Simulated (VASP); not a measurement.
# Pd (Fm-3m) in VASP: a series of runs

Pd is run at these levels: PBEsol; tasks: single point, relaxation of volume and atoms at fixed shape.

Program: VASP 6.6.1. These are calculated values, not measurements. Logs are shortened: lines on timing, memory, paths and dates and some standing lists are left out, and cuts for length are marked.

## 1. The cell of the first run

The structure is cubic, space group Fm-3m (No. 225). The conventional cell has a = 3.874 Å, b = 3.874 Å, c = 3.874 Å, α = 90.00°, β = 90.00°, γ = 90.00°. Within 3.6 Å of Pd (site symmetry m-3m) lie 12 Pd at 2.74 Å.

## 2. Single point, PBEsol

Contents of INCAR:

```
SYSTEM = Pd
PREC = Accurate
ENCUT = 500
EDIFF = 1E-6
ISMEAR = 1
SIGMA = 0.05
LREAL = .FALSE.
LASPH = .TRUE.
NELM = 120
ALGO = Normal
ISIF = 2
LWAVE = .FALSE.
LCHARG = .TRUE.
GGA = PS
LELF = .TRUE.
LVHAR = .TRUE.
NBANDS = 11
GGA_COMPAT = .FALSE.
```

Contents of KPOINTS:

```
Automatic mesh
0
G
  18 18 18
  0 0 0
```

Contents of POSCAR:

```
Pd
1.0
    0.0000000000      1.9371683789      1.9371683789
    1.9371683789      0.0000000000      1.9371683789
    1.9371683789      1.9371683789      0.0000000000
Pd
1
Direct
    0.0000000000      0.0000000000      0.0000000000
```

Potentials or basis: VASP PAW PBE potentials, release 64 (Pd).

Run with:

```bash
cat potpaw_PBE.64/Pd/POTCAR > POTCAR
mpirun -np 1 vasp_std > vasp.out
```

OUTCAR:

```text
SYSTEM = Pd
   PREC = Accurate
   ENCUT = 500
   EDIFF = 1E-6
   ISMEAR = 1
   LREAL = .FALSE.
   LASPH = .TRUE.
   NELM = 120
   ISIF = 2
   GGA = PS

 ion  position               nearest neighbor table
   1  0.000  0.000  0.000-

  LATTYP: Found a face centered cubic cell.
 ALAT       =     3.8743367578

  Lattice vectors:

 A1 = (   0.0000000000,   1.9371683789,   1.9371683789)
 A2 = (   1.9371683789,   0.0000000000,   1.9371683789)
 A3 = (   1.9371683789,   1.9371683789,   0.0000000000)

Analysis of symmetry for initial positions (statically):
=====================================================================
 Subroutine PRICEL returns:
 Original cell was already a primitive cell.

 Routine SETGRP: Setting up the symmetry group for a
 face centered cubic supercell.

 Subroutine GETGRP returns: Found 48 space group operations
 (whereof 48 operations were pure point group operations)
 out of a pool of 48 trial point group operations.

The static configuration has the point symmetry O_h .

Analysis of symmetry for dynamics (positions and initial velocities):
=====================================================================
 Subroutine PRICEL returns:
 Original cell was already a primitive cell.

 Routine SETGRP: Setting up the symmetry group for a
 face centered cubic supercell.

 Subroutine GETGRP returns: Found 48 space group operations
 (whereof 48 operations were pure point group operations)
 out of a pool of 48 trial point group operations.

The dynamic configuration has the point symmetry O_h .

 Subroutine INISYM returns: Found 48 space group operations
 (whereof 48 operations are pure point group operations),
 and found     1 'primitive' translations

----------------------------------------------------------------------------------------

                                     Primitive cell

  volume of cell :      14.5389

  direct lattice vectors                    reciprocal lattice vectors
     0.000000000  1.937168379  1.937168379    -0.258108694  0.258108694  0.258108694
     1.937168379  0.000000000  1.937168379     0.258108694 -0.258108694  0.258108694
     1.937168379  1.937168379  0.000000000     0.258108694  0.258108694 -0.258108694

  length of vectors
     2.739569794  2.739569794  2.739569794     0.447057372  0.447057372  0.447057372

  position of ions in fractional coordinates (direct lattice)
     0.000000000  0.000000000  0.000000000

  ion indices of the primitive-cell ions
   primitive index   ion index
                 1           1

----------------------------------------------------------------------------------------

 KPOINTS: Automatic mesh

Automatic generation of k-mesh.
 Grid dimensions read from file:
 generate k-points for:   18   18   18

 Generating k-lattice:

  Cartesian coordinates                     Fractional coordinates (reciprocal lattice)
    -0.014339372  0.014339372  0.014339372     0.055555556  0.000000000  0.000000000
     0.014339372 -0.014339372  0.014339372     0.000000000  0.055555556  0.000000000
     0.014339372  0.014339372 -0.014339372     0.000000000  0.000000000  0.055555556

  Length of vectors
     0.024836521  0.024836521  0.024836521

  Shift w.r.t. Gamma in fractional coordinates (k-lattice)
     0.000000000  0.000000000  0.000000000

 Subroutine IBZKPT returns following result:
 ===========================================

 Found    195 irreducible k-points:

 Following reciprocal coordinates:
            Coordinates               Weight
  0.000000  0.000000  0.000000      1.000000
  0.055556  0.000000  0.000000      8.000000
  0.111111  0.000000  0.000000      8.000000
  0.166667  0.000000  0.000000      8.000000
  0.222222  0.000000  0.000000      8.000000
  0.277778  0.000000  0.000000      8.000000
[... 16 lines left out ...]
 -0.277778  0.055556  0.000000     24.000000
 -0.222222  0.055556  0.000000     24.000000
 [... further k-points ...]
   k-points           NKPTS =    195   k-points in BZ     NKDIM =    195   number of bands    NBANDS=     11
   number of dos      NEDOS =    301   number of ions     NIONS =      1
   total plane-waves  NPLWV =   8000
   dimension x,y,z NGX =    20 NGY =   20 NGZ =   20
   dimension x,y,z NGXF=    40 NGYF=   40 NGZF=   40
   ions per type =               1
   NGX,Y,Z   is equivalent  to a cutoff of  12.14, 12.14, 12.14 a.u.
   NGXF,Y,Z  is equivalent  to a cutoff of  24.27, 24.27, 24.27 a.u.
 SYSTEM =  Pd
   PREC   = accura    normal or accurate (medium, high low for compatibility)
   ISTART =      0    job   : 0-new  1-cont  2-samecut
   ICHARG =      2    charge: 1-file 2-atom 10-const
   ISPIN  =      1    spin polarized calculation?
   LNONCOLLINEAR =      F non collinear calculations
   LSORBIT =      F    spin-orbit coupling
   LASPH  =      T    aspherical Exc in radial PAW
   ENCUT  =  500.0 eV  36.75 Ry    6.06 a.u.   4.99  4.99  4.99*2*pi/ulx,y,z
   NELM   =    120;   NELMIN=  2; NELMDL= -5     # of ELM steps
   EDIFF  = 0.1E-05   stopping-criterion for ELM
   LREAL  =      F    real-space projection
   EDIFFG = 0.1E-04   stopping-criterion for IOM
   NSW    =      0    number of steps for IOM
   IBRION =     -1    ionic relax: 0-MD 1-quasi-New 2-CG
   NFREE  =      0    steps in history (QN), initial steepest desc. (CG)
   ISIF   =      2    stress and relaxation
   ISYM   =      2    0-nonsym 1-usesym 2-fastsym
   POTIM  = 0.5000    time-step for ionic-motion
   TEBEG  =    0.0;   TEEND  =   0.0 temperature during run
   PSTRESS=    0.0 pullay stress
   NELECT =      10.0000    total number of electrons
   NUPDOWN=      -1.0000    fix difference up-down
   EMIN   =  10.00;   EMAX   =-10.00  energy-range for DOS
   EFERMI =   0.00;   METHOD = LEGACY
   ISMEAR =     1;   SIGMA  =   0.05  broadening in eV -4-tet -1-fermi 0-gaus
   EFERMI_NEDOS =   21; number of points for ismear=-14 and -15
   IALGO  =     38    algorithm
   IMIX   =      4    mixing-type and parameters
     AMIX     =   0.40;   BMIX     =  1.00
     AMIX_MAG =   1.60;   BMIX_MAG =  1.00
  volume/ion in A,a.u.               =      14.54        98.11
  Fermi-wavevector in a.u.,A,eV,Ry     =   1.445099  2.730840 28.413179  2.088310
  Thomas-Fermi vector in A             =   2.563319
   LORBIT       =      0    0 simple, 1 ext, 2 COOP (PROOUT), +10 PAW based schemes
   GGA     = PS    functional components
   LHFCALC =     F    Hartree Fock is set to
   AEXX    =    0.0000 exact exchange contribution
   IVDW    =     0    specifies the selected vdW correction
   LEPSILON=     F    determine dielectric tensor
   LRPA    =     F    only Hartree local field effects (RPA)
 non-spin polarized calculation
 Methfessel and Paxton  Order N= 1 SIGMA  =   0.05
  energy-cutoff  :      500.00
  volume of cell :       14.54
 maximum number of plane-waves:       380
   NGX =  9   NGY =  9   NGZ =  9

 number of electron      10.0000002 magnetization

 Free energy of the ion-electron system (eV)
  ---------------------------------------------------
  ext. energy  EPLUGINS =         0.00000000
  ---------------------------------------------------
  free energy    TOTEN  =        -5.96320953 eV

  energy without entropy =       -5.96293733  energy(sigma->0) =       -5.96311880

 E-fermi :   9.8621     XC(G=0): -13.4702

 val. band max:        9.8538384363   @ k =   0.5000   0.0556   0.0000
 cond. band min:       9.8659316319   @ k =   0.5000   0.4444   0.0000
 fundamental gap:      0.0120931956
 Fermi energy:         9.8620912040

 k-point     1 :       0.0000    0.0000    0.0000
  band No.  band energies     occupation
      1       2.5131      2.00000
      2       6.9441      2.00000
      3       6.9441      2.00000
      4       6.9441      2.00000
      5       8.6166      2.00000
      6       8.6166      2.00000
      7      26.9983      0.00000
      8      31.8523      0.00000
      9      31.8523      0.00000
     10      31.8523      0.00000
     11      35.9115      0.00000

 k-point     2 :       0.0556    0.0000    0.0000
  band No.  band energies     occupation
      1       2.6270      2.00000
      2       6.9022      2.00000
      3       6.9844      2.00000
      4       6.9844      2.00000
      5       8.5967      2.00000
      6       8.5967      2.00000
      7      27.1245      0.00000
      8      31.0903      0.00000
      9      31.9866      0.00000
     10      31.9866      0.00000
     11      35.9570      0.00000

 k-point     3 :       0.1111    0.0000    0.0000
  band No.  band energies     occupation
      1       2.9564      2.00000
      2       6.7974      2.00000
      3       7.0897      2.00000
      4       7.0897      2.00000
      5       8.5548      2.00000
      6       8.5548      2.00000
      7      27.4136      0.00000
      8      29.5462      0.00000
      9      32.3688      0.00000
     10      32.3688      0.00000
     11      36.2843      0.00000

 k-point     4 :       0.1667    0.0000    0.0000
  band No.  band energies     occupation
      1       3.4537      2.00000
      2       6.6978      2.00000
      3       7.2082      2.00000
      4       7.2082      2.00000
      5       8.5474      2.00000
      6       8.5474      2.00000
      7      27.1569      0.00000
      8      28.3377      0.00000
      9      32.9275      0.00000
     10      32.9275      0.00000
     11      36.0750      0.00000
[... 239 lines left out ...]
 k-point    22 :      -0.3333    0.0556    0.0000
  band No.  band energies     occupation
      1       4.5938      2.00000
      2       7.0347      2.00000
      3       7.1205      2.00000
      4       8.0647      2.00000
      5       9.1483      2.00000
      6       9.8803      0.42598
      7      20.7664      0.00000
      8      27.1632      0.00000
      9      31.0636      0.00000
     10      33.1490      0.00000
     11      35.8871      0.00000

 k-point    23 :      -0.2778    0.0556    0.0000
  band No.  band energies     occupation
      1       4.5462      2.00000
      2       7.0882      2.00000
      3       7.2352      2.00000
      4       7.3016      2.00000
      5       8.7821      2.00000
      6       9.4005      2.00000
      7      22.8052      0.00000
      8      27.6837      0.00000
      9      31.7128      0.00000
     10      34.6411      0.00000
     11      35.0592      0.00000

 k-point    24 :      -0.2222    0.0556    0.0000
  band No.  band energies     occupation
      1       4.2526      2.00000
      2       6.7017      2.00000
      3       7.2784      2.00000
      4       7.3152      2.00000
      5       8.4871      2.00000
      6       9.0276      2.00000
      7      24.8480      0.00000
      8      28.0994      0.00000
      9      32.1679      0.00000
     10      34.5062      0.00000
     11      34.9381      0.00000

 [... further k-points ...]

------------------------ aborting loop because EDIFF is reached ----------------------------------------

  FORCE on cell =-STRESS in cart. coord.  units (eV):
  Direction    XX          YY          ZZ          XY          YZ          ZX
  --------------------------------------------------------------------------------------
  -------------------------------------------------------------------------------------
  Total       -0.0255868     -0.0255868     -0.0255868      0.0000000      0.0000000     -0.0000000
  in kB       -2.8196474     -2.8196474     -2.8196474      0.0000000      0.0000000     -0.0000000
  external PRESSURE =      -2.8196474 kB  Pullay stress =       0.0000000 kB

 VOLUME and BASIS-vectors are now :
 -----------------------------------------------------------------------------
  energy-cutoff  :      500.00
  volume of cell :       14.54
      direct lattice vectors                 reciprocal lattice vectors
     0.000000000  1.937168379  1.937168379    -0.258108694  0.258108694  0.258108694
     1.937168379  0.000000000  1.937168379     0.258108694 -0.258108694  0.258108694
     1.937168379  1.937168379  0.000000000     0.258108694  0.258108694 -0.258108694

 POSITION                                       TOTAL-FORCE (eV/Angst)
 -----------------------------------------------------------------------------------
      0.00000      0.00000      0.00000        -0.000000      0.000000     -0.000000
 -----------------------------------------------------------------------------------
    total drift:                                0.000000      0.000000      0.000000

  FREE ENERGIE OF THE ION-ELECTRON SYSTEM (eV)
  ---------------------------------------------------
  free  energy   TOTEN  =        -5.9632095282 eV

  energy  without entropy=       -5.9629373308  energy(sigma->0) =       -5.96311880
```

Run time: 14 s. Hardware: 1 thread of Intel Xeon 8481C, shared host; peak memory 0.15 GiB.

What came out:

```
Free energy            : -5.9632 eV
Pressure               : -0.3 GPa
Band gap on the k mesh : zero (bands 5 and 6 overlap by 1.62 eV)
```

Caveat: the PAW data sets were made with another functional, which shifts forces and pressure a little.

## 3. Relaxation of volume and atoms at fixed shape, PBEsol

This run uses another cell than the first one, of 14.75 Å³/atom.

Contents of INCAR:

```
PREC = Accurate
ENCUT = 500
EDIFF = 1E-7
ISMEAR = 1
SIGMA = 0.05
LREAL = False
LASPH = True
NELM = 120
ALGO = Normal
ISIF = 8
LWAVE = False
LCHARG = False
GGA = PS
IBRION = 2
NSW = 50
EDIFFG = -0.02
GGA_COMPAT = False
NELMIN = 4
```

Contents of KPOINTS:

```
regular mesh
0
Gamma
  18 18 18
```

Contents of POSCAR:

```
Pd
1.0
    0.0000000000      1.9465000000      1.9465000000
    1.9465000000      0.0000000000      1.9465000000
    1.9465000000      1.9465000000      0.0000000000
Pd
1
Direct
    0.0000000000      0.0000000000      0.0000000000
```

Potentials or basis: VASP PAW PBE potentials, release 64 (Pd).

Run with:

```bash
cat potpaw_PBE.64/Pd/POTCAR > POTCAR
mpirun -np 1 vasp_std > vasp.out
```

OUTCAR:

```text
PREC = Accurate
   ENCUT = 500
   EDIFF = 1E-7
   ISMEAR = 1
   LREAL = False
   LASPH = True
   NELM = 120
   ISIF = 8
   GGA = PS
   IBRION = 2
   NSW = 50
   EDIFFG = -0.02
   NELMIN = 4

 ion  position               nearest neighbor table
   1  0.000  0.000  0.000-

  LATTYP: Found a face centered cubic cell.
 ALAT       =     3.8930000000

  Lattice vectors:

 A1 = (   0.0000000000,   1.9465000000,   1.9465000000)
 A2 = (   1.9465000000,   0.0000000000,   1.9465000000)
 A3 = (   1.9465000000,   1.9465000000,   0.0000000000)

Analysis of symmetry for initial positions (statically):
=====================================================================
 Subroutine PRICEL returns:
 Original cell was already a primitive cell.

[... 211 lines left out ...]
 fundamental gap:      0.0079264070
 Fermi energy:        10.3403737733

 k-point     1 :       0.0000    0.0000    0.0000
  band No.  band energies     occupation
      1       2.7718      2.00000
      2       7.2902      2.00000
      3       7.2902      2.00000
      4       7.2902      2.00000
      5       9.0385      2.00000
      6       9.0385      2.00000
      7      27.4788      0.00000
      8      32.4904      0.00000
      9      32.4904      0.00000
[... 310 lines left out ...]
--------------------------------------- Ionic step        3  -------------------------------------------

 number of electron      10.0000002 magnetization

 Free energy of the ion-electron system (eV)
  ---------------------------------------------------
  ext. energy  EPLUGINS =         0.00000000
  ---------------------------------------------------
  free energy    TOTEN  =        -5.96331645 eV

  energy without entropy =       -5.96304621  energy(sigma->0) =       -5.96322637

 E-fermi :   9.8867     XC(G=0): -13.4791

 val. band max:        9.8785372866   @ k =   0.5000   0.0556   0.0000
 cond. band min:       9.8904128683   @ k =   0.5000   0.4444   0.0000
 fundamental gap:      0.0118755817
 Fermi energy:         9.8867087896

 k-point     1 :       0.0000    0.0000    0.0000
  band No.  band energies     occupation
      1       2.5263      2.00000
      2       6.9620      2.00000
      3       6.9620      2.00000
      4       6.9620      2.00000
      5       8.6383      2.00000
      6       8.6383      2.00000
      7      27.0233      0.00000
      8      31.8855      0.00000
      9      31.8855      0.00000
[... 304 lines left out ...]
  FREE ENERGIE OF THE ION-ELECTRON SYSTEM (eV)
  ---------------------------------------------------
  free  energy   TOTEN  =        -5.9633164490 eV

  energy  without entropy=       -5.9630462083  energy(sigma->0) =       -5.96322637

 reached required accuracy - stopping structural energy minimisation
```

OSZICAR:

```text
N       E                     dE             d eps       ncg     rms          rms(c)
DAV:   1     0.371290378298E+02    0.37129E+02   -0.52240E+03  3534   0.101E+03
DAV:   2    -0.597739818376E+01   -0.43106E+02   -0.42265E+02  3732   0.192E+02
[... 22 lines left out ...]
DAV:   1    -0.604538348892E+01   -0.88369E-01   -0.16494E+00  3557   0.147E+01    0.192E+00
DAV:   2    -0.596390893855E+01    0.81475E-01   -0.40156E-01  3539   0.581E+00    0.548E-01
DAV:   3    -0.596328904641E+01    0.61989E-03   -0.28843E-03  4043   0.419E-01    0.327E-01
DAV:   4    -0.596330751611E+01   -0.18470E-04   -0.89660E-04  3904   0.268E-01    0.186E-02
DAV:   5    -0.596331609505E+01   -0.85789E-05   -0.22163E-05  4173   0.353E-02    0.102E-02
DAV:   6    -0.596331648280E+01   -0.38775E-06   -0.14650E-06  3991   0.125E-02    0.854E-04
DAV:   7    -0.596331644900E+01    0.33804E-07   -0.72928E-09  2182   0.922E-04
   3 F= -.59633164E+01 E0= -.59632264E+01  d E =-.230567E-02
```

It took 45 s on 1 thread of Intel Xeon 8481C, shared host; peak memory 0.15 GiB.

Results:

- Free energy: -5.9633 eV
- Relaxed volume: 14.52 Å³/atom
- Relaxed cell: a = 2.738 Å, b = 2.738 Å, c = 2.738 Å, α = 60.00°, β = 60.00°, γ = 60.00°
- Space group after relaxing (to 0.1 Å): Fm-3m (No. 225)
- Energy gained by relaxing: 2.3 meV/atom
- Ionic steps: 3
- Pressure after relaxing: 0.0 GPa
- Band gap on the k mesh: zero (bands 5 and 6 overlap by 1.63 eV)

Step by step:
| step | energy change (eV) | largest force (eV/Å) | pressure (GPa) | volume (Å³) |
| --- | --- | --- | --- | --- |
| 1 | 0.0000 | 0.0000 | -3.10 | 14.75 |
| 2 | 0.0040 | 0.0000 | 5.64 | 14.15 |
| 3 | -0.0023 | 0.0000 | -0.02 | 14.52 |

Final structure:
```yaml
crystal:
  lattice:
    - [0.00000, 1.93625, 1.93625]
    - [1.93625, 0.00000, 1.93625]
    - [1.93625, 1.93625, 0.00000]
  atoms:
    - { symbol: Pd, position: [0.00000, 0.00000, 0.00000] }
```

Caveat: the PAW data sets were made with another functional, which shifts forces and pressure a little.
